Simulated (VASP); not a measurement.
# EuO (Fm-3m) in VASP: single point with PBE

Aim: the single point of EuO with PBE.

Program: VASP 6.6.1. These are calculated values, not measurements. Logs are shortened: lines on timing, memory, paths and dates and some standing lists are left out, and cuts for length are marked.

## (1) The cell of the first run

The structure is cubic, space group Fm-3m (No. 225). Conventional cell: a = 5.144 Å, b = 5.144 Å, c = 5.144 Å, α = 90.00°, β = 90.00°, γ = 90.00°. Eu (site symmetry m-3m) has 6 O at 2.57 Å within 3.4 Å. Within 3.4 Å of O (site symmetry m-3m) lie 6 Eu at 2.57 Å.

## (2) Single point, PBE

File POSCAR:

```
EuO
1.0
    0.0000000000      2.5719519658      2.5719519658
    2.5719519658      0.0000000000      2.5719519658
    2.5719519658      2.5719519658      0.0000000000
Eu O
1 1
Direct
    0.5000000000      0.5000000000      0.5000000000
    0.0000000000      0.0000000000      0.0000000000
```

File INCAR.step1:

```
PREC = Accurate
ENCUT = 520
EDIFF = 1E-6
ISMEAR = 0
SIGMA = 0.05
LREAL = False
LASPH = True
NELM = 200
ALGO = Normal
ISIF = 2
LWAVE = False
LCHARG = True
LMAXMIX = 6
GGA = PE
NBANDS = 18
GGA_COMPAT = False
NEDOS = 2001
LORBIT = 11
```

File KPOINTS.step1:

```
regular mesh
0
Gamma
  4 4 4
```

File INCAR.step2:

```
PREC = Accurate
ENCUT = 520
EDIFF = 1E-6
ISMEAR = -5
SIGMA = 0.05
LREAL = False
LASPH = True
NELM = 200
ALGO = Normal
ISIF = 2
LWAVE = False
LCHARG = False
LMAXMIX = 6
GGA = PE
LORBIT = 11
NBANDS = 18
NEDOS = 2001
ICHARG = 11
GGA_COMPAT = False
```

File KPOINTS.step2:

```
regular mesh
0
Gamma
  6 6 6
```

Potentials or basis: VASP PAW PBE potentials, release 64 (Eu, O).

Run with:

```
> cat potpaw_PBE.64/Eu/POTCAR potpaw_PBE.64/O/POTCAR > POTCAR
> cp INCAR.step1 INCAR
> cp KPOINTS.step1 KPOINTS
> mpirun -np 1 vasp_std > vasp.out
> cp INCAR.step2 INCAR
> cp KPOINTS.step2 KPOINTS
> mpirun -np 1 vasp_std > vasp.out
```

OUTCAR:

```text
PREC = Accurate
   ENCUT = 520
   EDIFF = 1E-6
   ISMEAR = -5
   LREAL = False
   LASPH = True
   NELM = 200
   ISIF = 2
   GGA = PE
   LORBIT = 11
   ICHARG = 11

 ion  position               nearest neighbor table
   1  0.500  0.500  0.500-   2 2.57   2 2.57   2 2.57   2 2.57   2 2.57   2 2.57
   2  0.000  0.000  0.000-   1 2.57   1 2.57   1 2.57   1 2.57   1 2.57   1 2.57

  LATTYP: Found a face centered cubic cell.
 ALAT       =     5.1439039316

  Lattice vectors:

 A1 = (   0.0000000000,   2.5719519658,   2.5719519658)
 A2 = (   2.5719519658,   0.0000000000,   2.5719519658)
 A3 = (   2.5719519658,   2.5719519658,   0.0000000000)

Analysis of symmetry for initial positions (statically):
=====================================================================
 Subroutine PRICEL returns:
 Original cell was already a primitive cell.

 Routine SETGRP: Setting up the symmetry group for a
 face centered cubic supercell.

 Subroutine GETGRP returns: Found 48 space group operations
 (whereof 48 operations were pure point group operations)
 out of a pool of 48 trial point group operations.

The static configuration has the point symmetry O_h .

Analysis of symmetry for dynamics (positions and initial velocities):
=====================================================================
 Subroutine PRICEL returns:
 Original cell was already a primitive cell.

 Routine SETGRP: Setting up the symmetry group for a
 face centered cubic supercell.

 Subroutine GETGRP returns: Found 48 space group operations
 (whereof 48 operations were pure point group operations)
 out of a pool of 48 trial point group operations.

The dynamic configuration has the point symmetry O_h .

 Subroutine INISYM returns: Found 48 space group operations
 (whereof 48 operations are pure point group operations),
 and found     1 'primitive' translations

----------------------------------------------------------------------------------------

                                     Primitive cell

  volume of cell :      34.0266

  direct lattice vectors                    reciprocal lattice vectors
     0.000000000  2.571951966  2.571951966    -0.194404875  0.194404875  0.194404875
     2.571951966  0.000000000  2.571951966     0.194404875 -0.194404875  0.194404875
     2.571951966  2.571951966  0.000000000     0.194404875  0.194404875 -0.194404875

  length of vectors
     3.637289352  3.637289352  3.637289352     0.336719120  0.336719120  0.336719120

  position of ions in fractional coordinates (direct lattice)
     0.500000000  0.500000000  0.500000000
     0.000000000  0.000000000  0.000000000

  ion indices of the primitive-cell ions
   primitive index   ion index
                 1           1
                 2           2

----------------------------------------------------------------------------------------

 KPOINTS: regular mesh

Automatic generation of k-mesh.
 Grid dimensions read from file:
 generate k-points for:    6    6    6

 Generating k-lattice:

  Cartesian coordinates                     Fractional coordinates (reciprocal lattice)
    -0.032400812  0.032400812  0.032400812     0.166666667  0.000000000  0.000000000
     0.032400812 -0.032400812  0.032400812     0.000000000  0.166666667  0.000000000
     0.032400812  0.032400812 -0.032400812     0.000000000  0.000000000  0.166666667

  Length of vectors
     0.056119853  0.056119853  0.056119853

  Shift w.r.t. Gamma in fractional coordinates (k-lattice)
     0.000000000  0.000000000  0.000000000

 TETIRR: Found     35 inequivalent tetrahedra from     1296

 Subroutine IBZKPT returns following result:
 ===========================================

 Found     16 irreducible k-points:

 Following reciprocal coordinates:
            Coordinates               Weight
  0.000000  0.000000  0.000000      1.000000
  0.166667  0.000000  0.000000      8.000000
  0.333333  0.000000  0.000000      8.000000
  0.500000  0.000000  0.000000      4.000000
  0.166667  0.166667  0.000000      6.000000
  0.333333  0.166667  0.000000     24.000000
[... 8 lines left out ...]
 -0.333333  0.333333  0.166667     24.000000
 -0.333333  0.500000  0.166667     12.000000
   k-points           NKPTS =     16   k-points in BZ     NKDIM =     16   number of bands    NBANDS=     18
   number of dos      NEDOS =   2001   number of ions     NIONS =      2
   total plane-waves  NPLWV =  21952
   dimension x,y,z NGX =    28 NGY =   28 NGZ =   28
   dimension x,y,z NGXF=    56 NGYF=   56 NGZF=   56
   ions per type =               1   1
   NGX,Y,Z   is equivalent  to a cutoff of  12.80, 12.80, 12.80 a.u.
   NGXF,Y,Z  is equivalent  to a cutoff of  25.60, 25.60, 25.60 a.u.
 SYSTEM =  unknown system
   PREC   = accura    normal or accurate (medium, high low for compatibility)
   ISTART =      0    job   : 0-new  1-cont  2-samecut
   ICHARG =     11    charge: 1-file 2-atom 10-const
   ISPIN  =      1    spin polarized calculation?
   LNONCOLLINEAR =      F non collinear calculations
   LSORBIT =      F    spin-orbit coupling
   LASPH  =      T    aspherical Exc in radial PAW
   ENCUT  =  520.0 eV  38.22 Ry    6.18 a.u.   6.76  6.76  6.76*2*pi/ulx,y,z
   NELM   =    200;   NELMIN=  2; NELMDL=  0     # of ELM steps
   EDIFF  = 0.1E-05   stopping-criterion for ELM
   LREAL  =      F    real-space projection
   EDIFFG = 0.1E-04   stopping-criterion for IOM
   NSW    =      0    number of steps for IOM
   IBRION =     -1    ionic relax: 0-MD 1-quasi-New 2-CG
   NFREE  =      0    steps in history (QN), initial steepest desc. (CG)
   ISIF   =      2    stress and relaxation
   ISYM   =      2    0-nonsym 1-usesym 2-fastsym
   POTIM  = 0.5000    time-step for ionic-motion
   TEBEG  =    0.0;   TEEND  =   0.0 temperature during run
   PSTRESS=    0.0 pullay stress
   NELECT =      23.0000    total number of electrons
   NUPDOWN=      -1.0000    fix difference up-down
   EMIN   =  10.00;   EMAX   =-10.00  energy-range for DOS
   EFERMI =   0.00;   METHOD = LEGACY
   ISMEAR =    -5;   SIGMA  =   0.05  broadening in eV -4-tet -1-fermi 0-gaus
   EFERMI_NEDOS =   21; number of points for ismear=-14 and -15
   IALGO  =     38    algorithm
   IMIX   =      4    mixing-type and parameters
     AMIX     =   0.40;   BMIX     =  1.00
     AMIX_MAG =   1.60;   BMIX_MAG =  1.00
  volume/ion in A,a.u.               =      17.01       114.81
  Fermi-wavevector in a.u.,A,eV,Ry     =   1.436739  2.715043 28.085410  2.064219
  Thomas-Fermi vector in A             =   2.555894
   LORBIT       =     11    0 simple, 1 ext, 2 COOP (PROOUT), +10 PAW based schemes
   GGA     = PE    functional components
   LHFCALC =     F    Hartree Fock is set to
   AEXX    =    0.0000 exact exchange contribution
   IVDW    =     0    specifies the selected vdW correction
   LEPSILON=     F    determine dielectric tensor
   LRPA    =     F    only Hartree local field effects (RPA)
 non-spin polarized calculation
 Fermi weights with tetrahedron method with Bloechl corrections
  energy-cutoff  :      520.00
  volume of cell :       34.03
 maximum number of plane-waves:       941

 number of electron      22.9999997 magnetization

 Free energy of the ion-electron system (eV)
  ---------------------------------------------------
  ext. energy  EPLUGINS =         0.00000000
  ---------------------------------------------------
  free energy    TOTEN  =       -15.02142585 eV

  energy without entropy =      -15.02142585  energy(sigma->0) =      -15.02142585

 E-fermi :   4.5950     XC(G=0): -11.0358

 val. band max:        4.5946017602   @ k =   0.1667   0.1667   0.0000
 cond. band min:       4.5881029784   @ k =   0.3333   0.3333   0.0000
 fundamental gap:     -0.0064987818
 Fermi energy:         4.5950150516

 k-point     1 :       0.0000    0.0000    0.0000
  band No.  band energies     occupation
      1     -36.3703      2.00000
      2     -14.8825      2.00000
      3     -14.8825      2.00000
      4     -14.8825      2.00000
      5     -14.2543      2.00000
      6       0.6627      2.00000
[... 10 lines left out ...]
     17       6.6276      0.00000
     18       6.6294      0.00000

 k-point     2 :       0.1667    0.0000    0.0000
  band No.  band energies     occupation
      1     -36.3469      2.00000
      2     -15.6594      2.00000
      3     -14.9043      2.00000
      4     -14.9043      2.00000
      5     -13.5437      2.00000
      6      -0.0105      2.00000
[... 10 lines left out ...]
     17       6.6934      0.00000
     18       7.2337      0.00000

 k-point     3 :       0.3333    0.0000    0.0000
  band No.  band energies     occupation
      1     -36.2996      2.00000
      2     -16.4384      2.00000
      3     -14.9473      2.00000
      4     -14.9473      2.00000
      5     -12.9001      2.00000
      6      -0.9767      2.00000
[... 10 lines left out ...]
     17       8.3344      0.00000
     18       8.5349      0.00000

 k-point     4 :       0.5000    0.0000    0.0000
  band No.  band energies     occupation
      1     -36.2757      2.00000
      2     -16.7336      2.00000
      3     -14.9685      2.00000
      4     -14.9685      2.00000
      5     -12.6730      2.00000
      6      -1.3750      2.00000
[... 10 lines left out ...]
     17       9.2794      0.00000
     18       9.3940      0.00000

 k-point     5 :       0.1667    0.1667    0.0000
  band No.  band energies     occupation
      1     -36.3392      2.00000
      2     -15.6464      2.00000
      3     -14.9704      2.00000
      4     -14.9704      2.00000
      5     -13.5221      2.00000
      6      -0.3239      2.00000
[... 10 lines left out ...]
     17       5.8260      0.00000
     18       7.8546      0.00000

 k-point     6 :       0.3333    0.1667    0.0000
  band No.  band energies     occupation
      1     -36.3002      2.00000
      2     -16.1517      2.00000
      3     -15.0354      2.00000
      4     -15.0311      2.00000
      5     -13.2021      2.00000
      6      -0.6638      2.00000
[... 10 lines left out ...]
     17       7.3160      0.00000
     18       9.0112      0.00000

 k-point     7 :       0.5000    0.1667    0.0000
  band No.  band energies     occupation
      1     -36.2685      2.00000
      2     -16.5115      2.00000
      3     -15.1344      2.00000
      4     -15.0354      2.00000
      5     -12.9539      2.00000
      6      -0.8881      2.00000
[... 10 lines left out ...]
     17       8.1522      0.00000
     18       9.7075      0.00000

 k-point     8 :      -0.3333    0.1667    0.0000
  band No.  band energies     occupation
      1     -36.2763      2.00000
      2     -16.4650      2.00000
      3     -15.1827      2.00000
      4     -14.9704      2.00000
      5     -12.9152      2.00000
      6      -0.9894      2.00000
[... 10 lines left out ...]
     17       7.9248      0.00000
     18       9.0050      0.00000
[... 61 lines left out ...]
     17       8.5922      0.00000
     18       9.7856      0.00000

 k-point    12 :      -0.3333    0.3333    0.0000
  band No.  band energies     occupation
      1     -36.2535      2.00000
      2     -16.1729      2.00000
      3     -15.5240      2.00000
      4     -15.0803      2.00000
      5     -13.2312      2.00000
      6      -0.5135      2.00000
[... 10 lines left out ...]
     17       7.9740      0.00000
     18       9.5103      0.00000

 k-point    13 :       0.5000    0.5000    0.0000
  band No.  band energies     occupation
      1     -36.2467      2.00000
      2     -15.7763      2.00000
      3     -15.2283      2.00000
      4     -15.2283      2.00000
      5     -14.2016      2.00000
      6       0.4999      2.00000
[... 10 lines left out ...]
     17       8.2820      0.00000
     18      10.8640      0.00000

 k-point    14 :       0.5000    0.3333    0.1667
  band No.  band energies     occupation
      1     -36.2691      2.00000
      2     -16.2085      2.00000
      3     -15.2734      2.00000
      4     -15.1010      2.00000
      5     -13.2315      2.00000
      6      -0.5210      2.00000
[... 10 lines left out ...]
     17       7.9989      0.00000
     18       9.3566      0.00000

 k-point    15 :      -0.3333    0.3333    0.1667
  band No.  band energies     occupation
      1     -36.2535      2.00000
      2     -16.1992      2.00000
      3     -15.3812      2.00000
      4     -15.2071      2.00000
      5     -13.2210      2.00000
      6      -0.5336      2.00000
[... 10 lines left out ...]
     17       7.1334      0.00000
     18       9.5287      0.00000

 k-point    16 :      -0.3333    0.5000    0.1667
  band No.  band energies     occupation
      1     -36.2462      2.00000
      2     -15.6955      2.00000
      3     -15.6450      2.00000
      4     -15.3712      2.00000
      5     -13.5609      2.00000
      6      -0.1097      2.00000
[... 10 lines left out ...]
     17       8.3397      0.00000
     18       8.9494      0.00000

------------------------ aborting loop because EDIFF is reached ----------------------------------------

  FORCE on cell =-STRESS in cart. coord.  units (eV):
  Direction    XX          YY          ZZ          XY          YZ          ZX
  --------------------------------------------------------------------------------------
  -------------------------------------------------------------------------------------
  Total       -3.8492146     -3.8492146     -3.8492146      0.0000000      0.0000000     -0.0000000
  in kB     -181.2442162   -181.2442162   -181.2442162      0.0000000      0.0000000     -0.0000000
  external PRESSURE =    -181.2442162 kB  Pullay stress =       0.0000000 kB

 VOLUME and BASIS-vectors are now :
 -----------------------------------------------------------------------------
  energy-cutoff  :      520.00
  volume of cell :       34.03
      direct lattice vectors                 reciprocal lattice vectors
     0.000000000  2.571951966  2.571951966    -0.194404875  0.194404875  0.194404875
     2.571951966  0.000000000  2.571951966     0.194404875 -0.194404875  0.194404875
     2.571951966  2.571951966  0.000000000     0.194404875  0.194404875 -0.194404875

 POSITION                                       TOTAL-FORCE (eV/Angst)
 -----------------------------------------------------------------------------------
      2.57195      2.57195      2.57195         0.000000      0.000000      0.000000
      0.00000      0.00000      0.00000        -0.000000     -0.000000     -0.000000
 -----------------------------------------------------------------------------------
    total drift:                                0.000000      0.000000      0.000000

  FREE ENERGIE OF THE ION-ELECTRON SYSTEM (eV)
  ---------------------------------------------------
  free  energy   TOTEN  =       -15.0214258487 eV

  energy  without entropy=      -15.0214258487  energy(sigma->0) =      -15.02142585

 total charge

# of ion       s       p       d       f       tot
--------------------------------------------------
    1        2.014   5.671   0.460   6.436  14.581
    2        1.555   3.363   0.000   0.000   4.918
--------------------------------------------------
tot          3.569   9.034   0.460   6.436  19.499
```

It took 42 s on 1 thread of Intel Xeon Platinum 8259CL at 2.50GHz (Skylake/Cascade Lake), shared host; peak memory 0.16 GiB.

Results:

- Valence electrons inside the program's atomic spheres: Eu 14.58; O 4.92

Levels at points of the mesh, in eV from the Fermi level:
```
           k point  band 7  band 8  band 9  band 10  band 11  band 12  band 13  band 14  band 15  band 16
(0.00, 0.00, 0.00)   -3.93   -3.93   -0.14     0.03     0.08     0.08     0.08     0.37     0.37     0.37
(0.50, 0.00, 0.00)   -4.93   -4.93   -0.16    -0.16    -0.13     0.08     0.08     0.09     0.18     2.48
(0.50, 0.50, 0.00)   -3.92   -3.92   -0.87    -0.13    -0.03    -0.03    -0.03     0.21     0.28     0.28
```

Caveat: the k points lie up to 0.53 Å⁻¹ apart; spin-orbit coupling is left out, which moves the levels of the heavy elements; an odd number of electrons without spin polarisation forces a metal; a magnetic or distorted state may lie lower; the run has no spin polarisation; semilocal functionals describe open f shells poorly, which spoils levels, moments and volumes.
